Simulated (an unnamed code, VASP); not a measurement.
**ZrH: VASP beside the unnamed code**

```
CELL_PARAMETERS angstrom
3.24298 0.00000 0.00000
0.00000 3.24298 0.00000
0.00000 0.00000 4.98249
ATOMIC_POSITIONS crystal
Zr 0.00000 0.50000 0.00000
Zr 0.50000 0.00000 0.50000
H 0.00000 0.00000 0.75000
H 0.00000 0.00000 0.25000
```

Alike in both runs: task single point; functional r2SCAN; k mesh 14 × 14 × 8; occupations gaussian, width 0.1 eV; no spin polarisation.

|  | VASP | unnamed code |
| --- | --- | --- |
| version | VASP 6.6.1 | unnamed code |
| potentials or method | VASP PAW PBE potentials, release 64 (Zr_sv, H), cutoff 520 eV | scalar-relativistic, plane waves, PAW |
| valence electrons in the cell | 26 | 26 |

```tsv
	VASP	unnamed code	unnamed code less VASP
gap on the k mesh at the Fermi level (eV)	none	none	-
pressure (GPa)	-0.1	0.0	+0.06
```

VASP's potentials were made for PBE, not for r2SCAN. A gap of «none» marks a metal or a gap that the smearing closes.

Cost of the runs:

- unnamed code: 99 s of wall time on 1 thread of an Arm Neoverse V1, started by `dft run input.yaml --threads 1 --pin off --max-ram 2560MiB --backend cpu --events-out ev --progress --plain --runs-dir out`.

Each time is that of a single run on a shared host, so it is rough. A run may also have computed things that aren't shown. The unnamed code was a development build.
